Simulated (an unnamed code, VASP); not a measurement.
# InGaP2: VASP beside the unnamed code

The input POSCAR:

```
InGaP2
1.0
    3.9422630979      0.0000000000      0.0000000000
    0.0000000000      4.0043302162      0.0000000000
    0.0000000000      0.0000000000      5.7125965219
Ga P In
1 2 1
Direct
    0.0000000000      0.0000000000      0.0009509727
    0.0000000000      0.5000000000      0.2272948026
    0.5000000000      0.0000000000      0.7703511209
    0.5000000000      0.5000000000      0.5014031038
```

INCAR.step1

```
SYSTEM = InGaP2
PREC     = Accurate       ! precision mode
ENCUT    = 520            ! plane-wave cutoff, eV
ISMEAR   = 0              ! smearing method
SIGMA    = 0.01           ! smearing width, eV
LREAL    = .False.        ! projectors in reciprocal space
LASPH    = .True.         ! aspherical terms in the spheres
NELM     = 100            ! most SCF steps
NBANDS   = 26             ! bands
GGA      = PE             ! functional
ALGO     = Normal         ! electronic algorithm
EDIFF    = 1E-4           ! SCF threshold, eV
LWAVE    = .True.         ! write WAVECAR
LCHARG   = .False.        ! write CHGCAR
```

The input INCAR.step2:

```
SYSTEM = InGaP2
PREC     = Accurate       ! precision mode
ENCUT    = 520            ! plane-wave cutoff, eV
EDIFF    = 1E-6           ! SCF threshold, eV
ISMEAR   = 0              ! smearing method
SIGMA    = 0.01           ! smearing width, eV
LREAL    = .False.        ! projectors in reciprocal space
LASPH    = .True.         ! aspherical terms in the spheres
NELM     = 100            ! most SCF steps
ALGO     = Normal         ! electronic algorithm
ISIF     = 2              ! what is computed and relaxed
LWAVE    = .False.        ! write WAVECAR
LCHARG   = .True.         ! write CHGCAR
METAGGA  = R2SCAN         ! meta-GGA
LMIXTAU  = .True.       
LELF     = .True.         ! ELF
LVHAR    = .True.       
NBANDS   = 26             ! bands
ISTART   = 1
```

Contents of KPOINTS:

```
Automatic mesh
0
Gamma
  6 6 4
  0 0 0
```

Input for the unnamed code:

```yaml
crystal:
  lattice:
    - [3.9422630979, 0.0, 0.0]
    - [0.0, 4.0043302162, 0.0]
    - [0.0, 0.0, 5.7125965219]
  atoms:
    - { symbol: Ga, position: [0.0, 0.0, 0.0009509727] }
    - { symbol: P, position: [0.0, 0.5, 0.2272948026] }
    - { symbol: In, position: [0.5, 0.5, 0.5014031038] }
    - { symbol: P, position: [0.5, 0.0, 0.7703511209] }
kpoints:
  mp_grid: { grid: [6, 6, 4] }
  band_path:
    path:
      - [0.0, 0.0, 0.0]
      - [0.0, 0.5, 0.0]
      - [0.5, 0.5, 0.0]
      - [0.0, 0.0, 0.5]
      - [0.0, 0.5, 0.5]
      - [0.5, 0.5, 0.5]
    npoints: 1
hamiltonian:
  xc: r2scan
scf:
  occupations: { method: fixed }
  n_extra_bands: 5
output:
  forces: true
  stress: true
  eigenvalues: true
```

Change from the starting cell: uniaxial_x strain -1.6%.

Alike in both runs: task single point; functional r2SCAN; k mesh 6 × 6 × 4; no spin polarisation.

```csv
,VASP,unnamed code
version,VASP 6.6.1,unnamed code
potentials or method,"VASP PAW PBE potentials, release 64 (Ga_d, P, In_d)","plane waves, PAW"
plane-wave cutoff (eV),520,500
occupations,"gaussian, width 0.01 eV",fixed
valence electrons in the cell,36,36
```

```tsv
	VASP	unnamed code	unnamed code less VASP
gap on the k mesh at the Fermi level (eV)	1.36	1.37	+0.008
pressure (GPa)	1.1	1.2	+0.11
rms of the force components (eV/Å)	0.005	0.000	-0.0047
```

VASP's potentials were made for PBE, not for r2SCAN.

Cost of the runs:

- unnamed code: 14 s of wall time on 4 threads (processor not recorded), started by `dft run input.yaml --threads 4 --pin off --max-ram 3686MiB --backend cpu --events-out ev --progress --plain --runs-dir out`.

Each time is that of a single run on a host shared with other jobs, which can slow it. A time includes anything else that the run computed. The unnamed code was a development build.
